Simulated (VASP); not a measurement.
# GeMo3Pt (P4/mmm) in VASP: single point with PBE

Aim: the single point of GeMo3Pt with PBE.

All numbers are computed with VASP 6.6.1; they aren't measurements. Logs are shortened: lines on timing, memory, paths and dates and some standing lists are left out, and cuts for length are marked.

**1. The cell of the first run**

Symmetry: P4/mmm, No. 123, tetragonal system. Conventional cell: a = 4.638 Å, b = 4.638 Å, c = 4.718 Å, α = 90.00°, β = 90.00°, γ = 90.00°. Within 3.1 Å of Ge (site symmetry 4/mmm) lie 2 Mo at 2.36 Å. Within 3.1 Å of Mo (site symmetry 4/mmm) lie 4 Mo at 2.32 Å and 2 Ge at 2.36 Å. Within 3.1 Å of Mo (site symmetry mmm) lie 2 Mo at 2.32 Å. Pt (site symmetry 4/mmm) has 4 Ge at 3.28 Å and 16 Mo at 3.31 to 4.04 Å within 4.3 Å.

The cell was generated, and may not be a known phase.

**2. Single point, PBE**

Contents of INCAR:

```
PREC = Accurate ; ENCUT = 500
EDIFF = 1E-6 ; ISMEAR = 0
SIGMA = 0.2 ; LREAL = False
LASPH = True ; NELM = 120
ALGO = Normal ; ISIF = 2
LWAVE = False ; LCHARG = False
GGA = PE ; NBANDS = 41
GGA_COMPAT = False
```

Contents of KPOINTS:

```
Automatic mesh
0
Gamma
  3 3 4
```

Contents of POSCAR:

```
GeMo3Pt
1.0
    4.6375257290      0.0000000000      0.0000000000
    0.0000000000      4.6375257290      0.0000000000
    0.0000000000      0.0000000000      4.7177786390
Ge Mo Pt
1 3 1
Direct
    0.0000000000      0.0000000000      0.5000000000
    0.0000000000      0.0000000000      0.0000000000
    0.0000000000      0.5000000000      0.9999999407
    0.5000000000      0.0000000000      0.0000000593
    0.5000000000      0.5000000000      0.5000000000
```

Potentials or basis: VASP PAW PBE potentials, release 64 (Ge_d, Mo_sv, Pt).

Launch:

```sh
$ cat potpaw_PBE.64/Ge_d/POTCAR potpaw_PBE.64/Mo_sv/POTCAR potpaw_PBE.64/Pt/POTCAR > POTCAR
$ mpirun -np 1 vasp_std > vasp.out
```

OUTCAR:

```text
PREC = Accurate
   ENCUT = 500
   EDIFF = 1E-6
   ISMEAR = 0
   LREAL = False
   LASPH = True
   NELM = 120
   ISIF = 2
   GGA = PE

 ion  position               nearest neighbor table
   1  0.000  0.000  0.500-   2 2.36   2 2.36
   2  0.000  0.000  0.000-   3 2.32   4 2.32   3 2.32   4 2.32   1 2.36   1 2.36
   3  0.000  0.500  1.000-   2 2.32   2 2.32   4 3.28   4 3.28   4 3.28   4 3.28   5 3.31   5 3.31
                             5 3.31   5 3.31
   4  0.500  0.000  0.000-   2 2.32   2 2.32   3 3.28   3 3.28   3 3.28   3 3.28   5 3.31   5 3.31
                             5 3.31   5 3.31
   5  0.500  0.500  0.500-   3 3.31   4 3.31   4 3.31   3 3.31   4 3.31   4 3.31   3 3.31   3 3.31

  LATTYP: Found a simple tetragonal cell.
 ALAT       =     4.6375257290
 C/A-ratio  =     1.0173051137

  Lattice vectors:

 A1 = (   4.6375257290,   0.0000000000,   0.0000000000)
 A2 = (   0.0000000000,   4.6375257290,   0.0000000000)
 A3 = (   0.0000000000,   0.0000000000,   4.7177786390)

Analysis of symmetry for initial positions (statically):
=====================================================================
 Subroutine PRICEL returns:
 Original cell was already a primitive cell.

 Routine SETGRP: Setting up the symmetry group for a
 simple tetragonal supercell.

 Subroutine GETGRP returns: Found 16 space group operations
 (whereof 16 operations were pure point group operations)
 out of a pool of 16 trial point group operations.

The static configuration has the point symmetry D_4h.

Analysis of symmetry for dynamics (positions and initial velocities):
=====================================================================
 Subroutine PRICEL returns:
 Original cell was already a primitive cell.

 Routine SETGRP: Setting up the symmetry group for a
 simple tetragonal supercell.

 Subroutine GETGRP returns: Found 16 space group operations
 (whereof 16 operations were pure point group operations)
 out of a pool of 16 trial point group operations.

The dynamic configuration has the point symmetry D_4h.

 Subroutine INISYM returns: Found 16 space group operations
 (whereof 16 operations are pure point group operations),
 and found     1 'primitive' translations

----------------------------------------------------------------------------------------

                                     Primitive cell

  volume of cell :     101.4636

  direct lattice vectors                    reciprocal lattice vectors
     4.637525729  0.000000000  0.000000000     0.215632227  0.000000000  0.000000000
     0.000000000  4.637525729  0.000000000     0.000000000  0.215632227  0.000000000
     0.000000000  0.000000000  4.717778639     0.000000000  0.000000000  0.211964163

  length of vectors
     4.637525729  4.637525729  4.717778639     0.215632227  0.215632227  0.211964163

  position of ions in fractional coordinates (direct lattice)
     0.000000000  0.000000000  0.500000000
     0.000000000  0.000000000  0.000000000
     0.000000000  0.500000000  0.999999941
     0.500000000  0.000000000  0.000000059
     0.500000000  0.500000000  0.500000000

  ion indices of the primitive-cell ions
   primitive index   ion index
                 1           1
                 2           2
                 3           3
                 4           4
                 5           5

----------------------------------------------------------------------------------------

 KPOINTS: Automatic mesh

Automatic generation of k-mesh.
 Grid dimensions read from file:
 generate k-points for:    3    3    4

 Generating k-lattice:

  Cartesian coordinates                     Fractional coordinates (reciprocal lattice)
     0.071877409  0.000000000  0.000000000     0.333333333  0.000000000  0.000000000
     0.000000000  0.071877409  0.000000000     0.000000000  0.333333333  0.000000000
     0.000000000  0.000000000  0.052991041     0.000000000  0.000000000  0.250000000

  Length of vectors
     0.071877409  0.071877409  0.052991041

  Shift w.r.t. Gamma in fractional coordinates (k-lattice)
     0.000000000  0.000000000  0.000000000

 Subroutine IBZKPT returns following result:
 ===========================================

 Found      9 irreducible k-points:

 Following reciprocal coordinates:
            Coordinates               Weight
  0.000000  0.000000  0.000000      1.000000
  0.333333  0.000000  0.000000      4.000000
  0.333333  0.333333  0.000000      4.000000
  0.000000  0.000000  0.250000      2.000000
  0.333333  0.000000  0.250000      8.000000
  0.333333  0.333333  0.250000      8.000000
  0.000000  0.000000  0.500000      1.000000
  0.333333  0.000000  0.500000      4.000000
  0.333333  0.333333  0.500000      4.000000
   k-points           NKPTS =      9   k-points in BZ     NKDIM =      9   number of bands    NBANDS=     41
   number of dos      NEDOS =    301   number of ions     NIONS =      5
   total plane-waves  NPLWV =  46656
   dimension x,y,z NGX =    36 NGY =   36 NGZ =   36
   dimension x,y,z NGXF=    72 NGYF=   72 NGZF=   72
   ions per type =               1   3   1
   NGX,Y,Z   is equivalent  to a cutoff of  12.91, 12.91, 12.69 a.u.
   NGXF,Y,Z  is equivalent  to a cutoff of  25.81, 25.81, 25.37 a.u.
 SYSTEM =  unknown system
   PREC   = accura    normal or accurate (medium, high low for compatibility)
   ISTART =      0    job   : 0-new  1-cont  2-samecut
   ICHARG =      2    charge: 1-file 2-atom 10-const
   ISPIN  =      1    spin polarized calculation?
   LNONCOLLINEAR =      F non collinear calculations
   LSORBIT =      F    spin-orbit coupling
   LASPH  =      T    aspherical Exc in radial PAW
   ENCUT  =  500.0 eV  36.75 Ry    6.06 a.u.   8.46  8.46  8.60*2*pi/ulx,y,z
   NELM   =    120;   NELMIN=  2; NELMDL= -5     # of ELM steps
   EDIFF  = 0.1E-05   stopping-criterion for ELM
   LREAL  =      F    real-space projection
   EDIFFG = 0.1E-04   stopping-criterion for IOM
   NSW    =      0    number of steps for IOM
   IBRION =     -1    ionic relax: 0-MD 1-quasi-New 2-CG
   NFREE  =      0    steps in history (QN), initial steepest desc. (CG)
   ISIF   =      2    stress and relaxation
   ISYM   =      2    0-nonsym 1-usesym 2-fastsym
   POTIM  = 0.5000    time-step for ionic-motion
   TEBEG  =    0.0;   TEEND  =   0.0 temperature during run
   PSTRESS=    0.0 pullay stress
   NELECT =      66.0000    total number of electrons
   NUPDOWN=      -1.0000    fix difference up-down
   EMIN   =  10.00;   EMAX   =-10.00  energy-range for DOS
   EFERMI =   0.00;   METHOD = LEGACY
   ISMEAR =     0;   SIGMA  =   0.20  broadening in eV -4-tet -1-fermi 0-gaus
   EFERMI_NEDOS =   21; number of points for ismear=-14 and -15
   IALGO  =     38    algorithm
   IMIX   =      4    mixing-type and parameters
     AMIX     =   0.40;   BMIX     =  1.00
     AMIX_MAG =   1.60;   BMIX_MAG =  1.00
  volume/ion in A,a.u.               =      20.29       136.94
  Fermi-wavevector in a.u.,A,eV,Ry     =   1.418468  2.680515 27.375604  2.012050
  Thomas-Fermi vector in A             =   2.539590
   LORBIT       =      0    0 simple, 1 ext, 2 COOP (PROOUT), +10 PAW based schemes
   GGA     = PE    functional components
   LHFCALC =     F    Hartree Fock is set to
   AEXX    =    0.0000 exact exchange contribution
   IVDW    =     0    specifies the selected vdW correction
   LEPSILON=     F    determine dielectric tensor
   LRPA    =     F    only Hartree local field effects (RPA)
 non-spin polarized calculation
 Gauss-broadening in eV      SIGMA  =   0.20
  energy-cutoff  :      500.00
  volume of cell :      101.46
 maximum number of plane-waves:      2594
 NGX is ok and might be reduce to    36

 number of electron      65.9999998 magnetization

 Free energy of the ion-electron system (eV)
  ---------------------------------------------------
  ext. energy  EPLUGINS =         0.00000000
  ---------------------------------------------------
  free energy    TOTEN  =       -36.65092424 eV

  energy without entropy =      -36.53606194  energy(sigma->0) =      -36.59349309

 E-fermi :   7.6604     XC(G=0): -11.4757

 val. band max:        7.6536267670   @ k =   0.3333   0.3333   0.0000
 cond. band min:       7.6631344339   @ k =   0.0000   0.0000   0.0000
 fundamental gap:      0.0095076669
 Fermi energy:         7.6603931481

 k-point     1 :       0.0000    0.0000    0.0000
  band No.  band energies     occupation
      1     -53.6676      2.00000
      2     -53.4162      2.00000
      3     -52.6299      2.00000
      4     -29.1330      2.00000
      5     -29.1330      2.00000
      6     -27.7764      2.00000
[... 33 lines left out ...]
     40      11.8041      0.00000
     41      11.8366      0.00000

 k-point     2 :       0.3333    0.0000    0.0000
  band No.  band energies     occupation
      1     -53.5930      2.00000
      2     -53.4269      2.00000
      3     -52.7088      2.00000
      4     -29.1188      2.00000
      5     -28.3717      2.00000
      6     -27.7179      2.00000
[... 33 lines left out ...]
     40      11.5134      0.00000
     41      11.5920      0.00000

 k-point     3 :       0.3333    0.3333    0.0000
  band No.  band energies     occupation
      1     -53.5087      2.00000
      2     -53.4297      2.00000
      3     -52.8052      2.00000
      4     -28.3631      2.00000
      5     -28.3416      2.00000
      6     -27.6553      2.00000
[... 33 lines left out ...]
     40      10.0838      0.00000
     41      10.4731      0.00000

 k-point     4 :       0.0000    0.0000    0.2500
  band No.  band energies     occupation
      1     -53.6675      2.00000
      2     -53.4162      2.00000
      3     -52.6297      2.00000
      4     -29.1332      2.00000
      5     -29.1332      2.00000
      6     -27.7814      2.00000
[... 165 lines left out ...]
     40      11.6006      0.00000
     41      11.8267      0.00000

 k-point     8 :       0.3333    0.0000    0.5000
  band No.  band energies     occupation
      1     -53.5928      2.00000
      2     -53.4269      2.00000
      3     -52.7082      2.00000
      4     -29.1191      2.00000
      5     -28.3720      2.00000
      6     -27.7260      2.00000
[... 33 lines left out ...]
     40      10.7233      0.00000
     41      11.1311      0.00000

 k-point     9 :       0.3333    0.3333    0.5000
  band No.  band energies     occupation
      1     -53.5086      2.00000
      2     -53.4297      2.00000
      3     -52.8045      2.00000
      4     -28.3634      2.00000
      5     -28.3419      2.00000
      6     -27.6604      2.00000
[... 33 lines left out ...]
     40      10.0140      0.00000
     41      10.2784      0.00000

------------------------ aborting loop because EDIFF is reached ----------------------------------------

  FORCE on cell =-STRESS in cart. coord.  units (eV):
  Direction    XX          YY          ZZ          XY          YZ          ZX
  --------------------------------------------------------------------------------------
  -------------------------------------------------------------------------------------
  Total        0.3223310      0.3223310      0.3041285      0.0000000      0.0000000      0.0000000
  in kB        5.0898205      5.0898205      4.8023909      0.0000000      0.0000000      0.0000000
  external PRESSURE =       4.9940107 kB  Pullay stress =       0.0000000 kB

 VOLUME and BASIS-vectors are now :
 -----------------------------------------------------------------------------
  energy-cutoff  :      500.00
  volume of cell :      101.46
      direct lattice vectors                 reciprocal lattice vectors
     4.637525729  0.000000000  0.000000000     0.215632227  0.000000000  0.000000000
     0.000000000  4.637525729  0.000000000     0.000000000  0.215632227  0.000000000
     0.000000000  0.000000000  4.717778639     0.000000000  0.000000000  0.211964163

 POSITION                                       TOTAL-FORCE (eV/Angst)
 -----------------------------------------------------------------------------------
      0.00000      0.00000      2.35889         0.000000      0.000000      0.000000
      0.00000      0.00000      0.00000         0.000000      0.000000      0.000000
      0.00000      2.31876      4.71778         0.000000      0.000000      0.000000
      2.31876      0.00000      0.00000         0.000000      0.000000      0.000000
      2.31876      2.31876      2.35889         0.000000      0.000000      0.000000
 -----------------------------------------------------------------------------------
    total drift:                                0.000000      0.000000      0.000000

  FREE ENERGIE OF THE ION-ELECTRON SYSTEM (eV)
  ---------------------------------------------------
  free  energy   TOTEN  =       -36.6509242411 eV

  energy  without entropy=      -36.5360619429  energy(sigma->0) =      -36.59349309
```

Wall time 43 s (1 thread of Intel Xeon 8481C, shared host); peak memory 0.22 GiB.

Results:

* Free energy: -36.6509 eV
* Pressure: 0.5 GPa
* Band gap on the k mesh: zero (bands 33 and 34 overlap by 0.46 eV)

Levels at points of the mesh, in eV from the Fermi level:
```
           k point  band 30  band 31  band 32  band 33  band 34  band 35  band 36  band 37
(0.00, 0.00, 0.00)    -0.85    -0.72    -0.72     0.00     0.68     1.06     1.06     1.77
(0.00, 0.00, 0.50)    -1.68    -0.89    -0.12    -0.12     0.46     0.73     1.77     2.57
```

Caveat: the k points lie up to 0.45 Å⁻¹ apart; spin-orbit coupling is left out, which moves the levels of the heavy elements.
